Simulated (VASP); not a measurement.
# Hf2TaN4 (P3m1) in VASP: single point with PBE

Aim: the single point of Hf2TaN4 with PBE.

Everything below comes from runs of VASP 6.6.1. Logs are shortened: lines on timing, memory, paths and dates and some standing lists are left out, and cuts for length are marked.

## Step 1: The cell of the first run

The structure is trigonal, space group P3m1 (No. 156). Conventional cell: a = 3.462 Å, b = 3.462 Å, c = 8.925 Å, α = 90.00°, β = 90.00°, γ = 120.00°. Within 3.0 Å of Hf (site symmetry 3m) lie 6 N at 2.25 to 2.26 Å. Hf (site symmetry 3m) has 5 N at 2.05 to 2.49 Å within 2.7 Å. Within 2.6 Å of Ta (site symmetry 3m) lie 5 N at 1.97 to 2.32 Å. Within 2.7 Å of N (site symmetry 3m) lie 3 Ta at 2.03 Å and 1 Hf at 2.49 Å. Within 2.7 Å of N (site symmetry 3m) lie 4 Hf at 2.05 to 2.26 Å. Within 2.6 Å of N (site symmetry 3m) lie 1 Ta at 1.97 Å and 3 Hf at 2.25 Å. N (site symmetry 3m) has 3 Hf at 2.06 Å and 1 Ta at 2.32 Å within 2.7 Å.

The cell was generated, and may not be a known phase.

## Step 2: Single point, PBE

INCAR reads:

```
PREC = Accurate ; ENCUT = 600
EDIFF = 1E-6 ; ISMEAR = 0
SIGMA = 0.1 ; LREAL = F
LASPH = T ; NELM = 120
ALGO = Normal ; ISIF = 2
LWAVE = F ; LCHARG = T
GGA = PE ; LELF = T
LVHAR = T ; NBANDS = 34
GGA_COMPAT = F
```

KPOINTS reads:

```
Automatic mesh
0
Gamma
  6 6 2
```

POSCAR reads:

```
Hf2TaN4
1.0
    3.4622607611      0.0000000000      0.0000000000
   -1.7311303806      2.9984057737      0.0000000000
    0.0000000000      0.0000000000      8.9254796824
Hf Ta N
2 1 4
Direct
    0.6666666667      0.3333333333      0.3874661129
    0.3333333333      0.6666666667      0.0395108389
    0.0000000000      0.0000000000      0.7238354737
    0.3333333333      0.6666666667      0.7608502334
    0.3333333333      0.6666666667      0.2691529372
    0.0000000000      0.0000000000      0.5031902548
    0.0000000000      0.0000000000      0.9839942090
```

Potentials or basis: VASP PAW PBE potentials, release 64 (Hf_pv, Ta_pv, N).

Command:

```console
> cat potpaw_PBE.64/Hf_pv/POTCAR potpaw_PBE.64/Ta_pv/POTCAR potpaw_PBE.64/N/POTCAR > POTCAR
> mpirun -np 1 vasp_std > vasp.out
```

OUTCAR:

```text
PREC = Accurate
   ENCUT = 600
   EDIFF = 1E-6
   ISMEAR = 0
   LREAL = F
   LASPH = T
   NELM = 120
   ISIF = 2
   GGA = PE

 ion  position               nearest neighbor table
   1  0.667  0.333  0.387-   6 2.25   6 2.25   6 2.25   5 2.26   5 2.26   5 2.26   3 3.61   3 3.61
                             3 3.61   2 3.69   2 3.69   2 3.69
   2  0.333  0.667  0.040-   5 2.05   7 2.06   7 2.06   7 2.06   4 2.49   3 3.45   3 3.45   3 3.45
                             1 3.69   1 3.69   1 3.69
   3  0.000  0.000  0.724-   6 1.97   4 2.03   4 2.03   4 2.03   7 2.32   2 3.45   2 3.45   2 3.45
                             1 3.61   1 3.61   1 3.61
   4  0.333  0.667  0.761-   3 2.03   3 2.03   3 2.03   2 2.49
   5  0.333  0.667  0.269-   2 2.05   1 2.26   1 2.26   1 2.26
   6  0.000  0.000  0.503-   3 1.97   1 2.25   1 2.25   1 2.25
   7  0.000  0.000  0.984-   2 2.06   2 2.06   2 2.06   3 2.32

  LATTYP: Found a hexagonal cell.
 ALAT       =     3.4622607611
 C/A-ratio  =     2.5779339854

  Lattice vectors:

 A1 = (   3.4622607611,   0.0000000000,   0.0000000000)
 A2 = (  -1.7311303806,   2.9984057737,   0.0000000000)
 A3 = (   0.0000000000,   0.0000000000,   8.9254796824)

Analysis of symmetry for initial positions (statically):
=====================================================================
 Subroutine PRICEL returns:
 Original cell was already a primitive cell.

 Routine SETGRP: Setting up the symmetry group for a
 hexagonal supercell.

 Subroutine GETGRP returns: Found  6 space group operations
 (whereof  6 operations were pure point group operations)
 out of a pool of 24 trial point group operations.

The static configuration has the point symmetry C_3v.

Analysis of symmetry for dynamics (positions and initial velocities):
=====================================================================
 Subroutine PRICEL returns:
 Original cell was already a primitive cell.

 Routine SETGRP: Setting up the symmetry group for a
 hexagonal supercell.

 Subroutine GETGRP returns: Found  6 space group operations
 (whereof  6 operations were pure point group operations)
 out of a pool of 24 trial point group operations.

The dynamic configuration has the point symmetry C_3v.

 Subroutine INISYM returns: Found  6 space group operations
 (whereof  6 operations are pure point group operations),
 and found     1 'primitive' translations

----------------------------------------------------------------------------------------

                                     Primitive cell

  volume of cell :      92.6577

  direct lattice vectors                    reciprocal lattice vectors
     3.462260761  0.000000000  0.000000000     0.288828621  0.166755282  0.000000000
    -1.731130381  2.998405774  0.000000000     0.000000000  0.333510564  0.000000000
     0.000000000  0.000000000  8.925479682     0.000000000  0.000000000  0.112038796

  length of vectors
     3.462260761  3.462260761  8.925479682     0.333510564  0.333510564  0.112038796

  position of ions in fractional coordinates (direct lattice)
     0.666666667  0.333333333  0.387466113
     0.333333333  0.666666667  0.039510839
     0.000000000  0.000000000  0.723835474
     0.333333333  0.666666667  0.760850233
     0.333333333  0.666666667  0.269152937
     0.000000000  0.000000000  0.503190255
     0.000000000  0.000000000  0.983994209

  ion indices of the primitive-cell ions
   primitive index   ion index
                 1           1
                 2           2
                 3           3
                 4           4
                 5           5
                 6           6
                 7           7

----------------------------------------------------------------------------------------

 KPOINTS: Automatic mesh

Automatic generation of k-mesh.
 Grid dimensions read from file:
 generate k-points for:    6    6    2

 Generating k-lattice:

  Cartesian coordinates                     Fractional coordinates (reciprocal lattice)
     0.048138103  0.027792547  0.000000000     0.166666667  0.000000000  0.000000000
     0.000000000  0.055585094  0.000000000     0.000000000  0.166666667  0.000000000
     0.000000000  0.000000000  0.056019398     0.000000000  0.000000000  0.500000000

  Length of vectors
     0.055585094  0.055585094  0.056019398

  Shift w.r.t. Gamma in fractional coordinates (k-lattice)
     0.000000000  0.000000000  0.000000000

 Subroutine IBZKPT returns following result:
 ===========================================

 Found     14 irreducible k-points:

 Following reciprocal coordinates:
            Coordinates               Weight
  0.000000  0.000000  0.000000      1.000000
  0.166667  0.000000  0.000000      6.000000
  0.333333  0.000000  0.000000      6.000000
  0.500000  0.000000  0.000000      3.000000
  0.166667  0.166667  0.000000      6.000000
  0.333333  0.166667  0.000000     12.000000
  0.333333  0.333333  0.000000      2.000000
  0.000000  0.000000  0.500000      1.000000
  0.166667  0.000000  0.500000      6.000000
  0.333333  0.000000  0.500000      6.000000
  0.500000  0.000000  0.500000      3.000000
  0.166667  0.166667  0.500000      6.000000
  0.333333  0.166667  0.500000     12.000000
  0.333333  0.333333  0.500000      2.000000
   k-points           NKPTS =     14   k-points in BZ     NKDIM =     14   number of bands    NBANDS=     34
   number of dos      NEDOS =    301   number of ions     NIONS =      7
   total plane-waves  NPLWV =  56448
   dimension x,y,z NGX =    28 NGY =   28 NGZ =   72
   dimension x,y,z NGXF=    56 NGYF=   56 NGZF=  144
   ions per type =               2   1   4
   NGX,Y,Z   is equivalent  to a cutoff of  13.44, 13.44, 13.41 a.u.
   NGXF,Y,Z  is equivalent  to a cutoff of  26.89, 26.89, 26.82 a.u.
 SYSTEM =  unknown system
   PREC   = accura    normal or accurate (medium, high low for compatibility)
   ISTART =      0    job   : 0-new  1-cont  2-samecut
   ICHARG =      2    charge: 1-file 2-atom 10-const
   ISPIN  =      1    spin polarized calculation?
   LNONCOLLINEAR =      F non collinear calculations
   LSORBIT =      F    spin-orbit coupling
   LASPH  =      T    aspherical Exc in radial PAW
   ENCUT  =  600.0 eV  44.10 Ry    6.64 a.u.   6.91  6.91 17.83*2*pi/ulx,y,z
   NELM   =    120;   NELMIN=  2; NELMDL= -5     # of ELM steps
   EDIFF  = 0.1E-05   stopping-criterion for ELM
   LREAL  =      F    real-space projection
[... 7 lines left out ...]
   TEBEG  =    0.0;   TEEND  =   0.0 temperature during run
   PSTRESS=    0.0 pullay stress
   NELECT =      51.0000    total number of electrons
   NUPDOWN=      -1.0000    fix difference up-down
   EMIN   =  10.00;   EMAX   =-10.00  energy-range for DOS
   EFERMI =   0.00;   METHOD = LEGACY
   ISMEAR =     0;   SIGMA  =   0.10  broadening in eV -4-tet -1-fermi 0-gaus
   EFERMI_NEDOS =   21; number of points for ismear=-14 and -15
   IALGO  =     38    algorithm
   IMIX   =      4    mixing-type and parameters
     AMIX     =   0.40;   BMIX     =  1.00
     AMIX_MAG =   1.60;   BMIX_MAG =  1.00
  volume/ion in A,a.u.               =      13.24        89.33
  Fermi-wavevector in a.u.,A,eV,Ry     =   1.341645  2.535342 24.490643  1.800012
  Thomas-Fermi vector in A             =   2.469862
   LORBIT       =      0    0 simple, 1 ext, 2 COOP (PROOUT), +10 PAW based schemes
   GGA     = PE    functional components
   LHFCALC =     F    Hartree Fock is set to
   AEXX    =    0.0000 exact exchange contribution
   IVDW    =     0    specifies the selected vdW correction
   LEPSILON=     F    determine dielectric tensor
   LRPA    =     F    only Hartree local field effects (RPA)
 non-spin polarized calculation
 Gauss-broadening in eV      SIGMA  =   0.10
  energy-cutoff  :      600.00
  volume of cell :       92.66
 maximum number of plane-waves:      3108
 NGX is ok and might be reduce to    28

 number of electron      51.0000002 magnetization

 Free energy of the ion-electron system (eV)
  ---------------------------------------------------
  ext. energy  EPLUGINS =         0.00000000
  ---------------------------------------------------
  free energy    TOTEN  =       -74.75418251 eV

  energy without entropy =      -74.74985663  energy(sigma->0) =      -74.75201957

 E-fermi :   6.0080     XC(G=0): -11.4526

 val. band max:        5.9153886262   @ k =   0.5000   0.0000   0.5000
 cond. band min:       6.0100283360   @ k =   0.5000   0.0000   0.0000
 fundamental gap:      0.0946397098
 Fermi energy:         6.0080074145

 k-point     1 :       0.0000    0.0000    0.0000
  band No.  band energies     occupation
      1     -29.9269      2.00000
      2     -29.6261      2.00000
      3     -29.6261      2.00000
      4     -25.8943      2.00000
      5     -25.6100      2.00000
      6     -25.6100      2.00000
[... 26 lines left out ...]
     33       9.1012      0.00000
     34       9.1012      0.00000

 k-point     2 :       0.1667    0.0000    0.0000
  band No.  band energies     occupation
      1     -29.9199      2.00000
      2     -29.6945      2.00000
      3     -29.6417      2.00000
      4     -25.8772      2.00000
      5     -25.6987      2.00000
      6     -25.6285      2.00000
[... 26 lines left out ...]
     33       9.0799      0.00000
     34       9.6839      0.00000

 k-point     3 :       0.3333    0.0000    0.0000
  band No.  band energies     occupation
      1     -29.9058      2.00000
      2     -29.8283      2.00000
      3     -29.6727      2.00000
      4     -25.8730      2.00000
      5     -25.8394      2.00000
      6     -25.6652      2.00000
[... 26 lines left out ...]
     33       9.2527      0.00000
     34       9.6568      0.00000
[... 334 lines left out ...]
 k-point    13 :       0.3333    0.1667    0.5000
  band No.  band energies     occupation
      1     -29.8983      2.00000
      2     -29.8639      2.00000
      3     -29.7196      2.00000
      4     -25.9084      2.00000
      5     -25.8259      2.00000
      6     -25.7302      2.00000
[... 26 lines left out ...]
     33       9.4626      0.00000
     34       9.8122      0.00000

 k-point    14 :       0.3333    0.3333    0.5000
  band No.  band energies     occupation
      1     -29.8939      2.00000
      2     -29.8490      2.00000
      3     -29.7768      2.00000
      4     -25.8457      2.00000
      5     -25.8450      2.00000
      6     -25.8174      2.00000
[... 26 lines left out ...]
     33       9.6166      0.00000
     34       9.8057      0.00000

------------------------ aborting loop because EDIFF is reached ----------------------------------------

  FORCE on cell =-STRESS in cart. coord.  units (eV):
  Direction    XX          YY          ZZ          XY          YZ          ZX
  --------------------------------------------------------------------------------------
  -------------------------------------------------------------------------------------
  Total       -0.6286744     -0.6286744      0.2966384      0.0000000      0.0000000     -0.0000000
  in kB      -10.8706269    -10.8706269      5.1292775      0.0000000      0.0000000     -0.0000000
  external PRESSURE =      -5.5373254 kB  Pullay stress =       0.0000000 kB

 VOLUME and BASIS-vectors are now :
 -----------------------------------------------------------------------------
  energy-cutoff  :      600.00
  volume of cell :       92.66
      direct lattice vectors                 reciprocal lattice vectors
     3.462260761  0.000000000  0.000000000     0.288828621  0.166755282  0.000000000
    -1.731130381  2.998405774  0.000000000     0.000000000  0.333510564  0.000000000
     0.000000000  0.000000000  8.925479682     0.000000000  0.000000000  0.112038796

 POSITION                                       TOTAL-FORCE (eV/Angst)
 -----------------------------------------------------------------------------------
      1.73113      0.99947      3.45832         0.000000      0.000000     -0.153757
     -0.00000      1.99894      0.35265         0.000000     -0.000000     -0.133653
      0.00000      0.00000      6.46058         0.000000      0.000000      0.330747
     -0.00000      1.99894      6.79095         0.000000     -0.000000     -0.234284
     -0.00000      1.99894      2.40232        -0.000000     -0.000000      0.297069
      0.00000      0.00000      4.49121         0.000000      0.000000     -0.263610
      0.00000      0.00000      8.78262         0.000000     -0.000000      0.157488
 -----------------------------------------------------------------------------------
    total drift:                                0.000001     -0.000000      0.000101

  FREE ENERGIE OF THE ION-ELECTRON SYSTEM (eV)
  ---------------------------------------------------
  free  energy   TOTEN  =       -74.7541825057 eV

  energy  without entropy=      -74.7498566346  energy(sigma->0) =      -74.75201957
```

It took 75 s on 1 thread of Intel Xeon 8481C, shared host; peak memory 0.25 GiB.

Results:

```
Free energy            : -74.7542 eV
Pressure               : -0.6 GPa
Largest force          : 0.331 eV/Å
Band gap on the k mesh : zero (an odd number of electrons rules out a gap without spin polarisation)
```

Forces on the atoms (eV/Å):
```
Hf   0.000  0.000 -0.154
Hf   0.000  0.000 -0.134
Ta   0.000  0.000  0.331
N    0.000  0.000 -0.234
N    0.000  0.000  0.297
N    0.000  0.000 -0.264
N    0.000  0.000  0.157
```

Stress tensor (GPa, compression positive):
```
-1.09  0.00  0.00
 0.00 -1.09  0.00
 0.00  0.00  0.51
```

Caveat: spin-orbit coupling is left out, which moves the levels of the heavy elements; an odd number of electrons without spin polarisation forces a metal; a magnetic or distorted state may lie lower.

The gap in the log of VASP goes by the Fermi energy; the results here count the filled bands.